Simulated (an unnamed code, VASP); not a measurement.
# In in VASP and in the unnamed code

The input INCAR:

```
SYSTEM = In
PREC     = Accurate       ! precision mode
ENCUT    = 520            ! plane-wave cutoff, eV
EDIFF    = 1E-7           ! SCF threshold, eV
ISMEAR   = -1             ! smearing method
SIGMA    = 0.1            ! smearing width, eV
LREAL    = .False.        ! projectors in reciprocal space
LASPH    = .True.         ! aspherical terms in the spheres
NELM     = 100            ! most SCF steps
ALGO     = Normal         ! electronic algorithm
ISIF     = 2              ! what is computed and relaxed
LWAVE    = .False.        ! write WAVECAR
LCHARG   = .False.        ! write CHGCAR
GGA      = CA             ! functional
NBANDS   = 12             ! bands
```

KPOINTS

```
Automatic mesh
0
Gamma
  12 12 14
  0 0 0
```

File POSCAR:

```
In
1.0
   -1.6019898026      1.6281983263      2.4755659685
    1.6281983263     -1.6019898026      2.4755659685
    1.5260503434      1.5260503434     -2.4583443292
In
1
Direct
    0.0000000000      0.0000000000      0.0000000000
```

Input for the unnamed code:

```yaml
crystal:
  lattice:
    - [-1.6019898026, 1.6281983263, 2.4755659685]
    - [1.6281983263, -1.6019898026, 2.4755659685]
    - [1.5260503434, 1.5260503434, -2.4583443292]
  atoms:
    - { symbol: In, position: [0.0, 0.0, 0.0] }
hamiltonian:
  xc: lda
  pseudopotentials:
    kind: paw
    paw:
      In: "pseudopotentials/In.paw"
basis:
  ecutwfc: 800
  fft_grid_basis: typed
kpoints:
  mp_grid: { grid: [12, 12, 14], shift: [0, 0, 0] }
magnetization:
  spin_polarized: false
scf:
  occupations: { method: fermi_dirac, width: 0.1 }
  lower_state_search: "off"
output:
  stress: true
```

Alike in both runs: task single point; functional LDA; k mesh 12 × 12 × 14; occupations fermi-dirac, width 0.1 eV; no spin polarisation.

```csv
,VASP,unnamed code
version,VASP 6.6.1,unnamed code
potentials or method,"VASP PAW LDA potentials, release 64 (In_d), cutoff 520 eV","plane waves (800 eV) with PAW, scalar-relativistic"
valence electrons in the cell,13,13
```

```csv
,VASP,unnamed code,unnamed code less VASP
pressure (GPa),0.0,0.0,-0.03
```

LDA's correlation is that of Perdew and Zunger in VASP and of Perdew and Wang (1992) in the unnamed code.

Run times:

- unnamed code: 9.9 s of wall time on 2 threads of an Arm Neoverse V1, started by `dft run input.yaml --threads 2 --pin off --max-ram 5120MiB --backend cpu --events-out ev --progress --plain --runs-dir out`.

Each run was timed once on a shared host, so it is rough. A time includes anything else that the run computed. The unnamed code was a development build. These times show the scale of the cost.
